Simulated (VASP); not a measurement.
## SnPb3S4: single point with PBE

Crystal: SnPb3S4.

```
CELL_PARAMETERS angstrom
4.25317 2.45557 3.44677
-4.25317 2.45557 3.44677
0.00000 -4.91114 3.44677
ATOMIC_POSITIONS crystal
Sn 0.98461 0.98461 0.98461
Pb 0.49734 0.49734 0.99550
Pb 0.99550 0.49734 0.49734
Pb 0.49734 0.99550 0.49734
S 0.99690 0.99690 0.53219
S 0.53219 0.99690 0.99690
S 0.99690 0.53219 0.99690
S 0.50005 0.50005 0.50005
```

```yaml
Program: VASP 6.6.1
Task: single point
Functional: PBE
Potentials_or_basis: VASP PAW PBE potentials, release 64 (Sn_d, Pb_d, S)
Cutoff: 520 eV
k_mesh: 6 × 6 × 6
Occupations: gaussian, width 0.01 eV
Spin: no spin polarisation
Dipole_correction: no
Further_INCAR_settings: ALGO = Normal; EDIFF = 1e-06; NBANDS = 50
```

* Pressure: -0.1 GPa
* Band gap on the k mesh: 0.18 eV

Forces on the atoms (eV/Å):
```
Sn   0.000  0.000  0.003
Pb   0.000 -0.003  0.001
Pb   0.002  0.001  0.001
Pb  -0.002  0.001  0.001
S    0.000  0.001 -0.002
S   -0.001 -0.001 -0.002
S    0.001 -0.001 -0.002
S    0.000  0.000 -0.002
```

Levels at points of the mesh, in eV from the valence-band top:
```
           k point  band 36  band 37  band 38  band 39  band 40  band 41  band 42  band 43  band 44  band 45
(0.00, 0.00, 0.00)    -3.63    -3.43    -2.46    -2.46    -2.27     3.22     3.31     3.31     4.54     4.54
(0.50, 0.00, 0.00)    -3.00    -2.18    -1.86    -1.43    -1.17     1.55     1.78     1.83     2.46     3.51
(0.50, 0.50, 0.00)    -2.14    -1.54    -1.18    -1.13    -0.59     0.74     0.95     1.11     1.39     1.85
(0.50, 0.50, 0.50)    -2.09    -0.88    -0.66    -0.66     0.00     0.18     0.21     0.21     0.41     1.57
```

Run time: 2.2 min on 1 thread of Intel(R) Xeon(R) 6975P-C (Granite Rapids), on a shared host, peak memory 0.5 GiB.

Caveat: spin-orbit coupling is left out, which moves the levels of the heavy elements. A k mesh can miss the band edges.
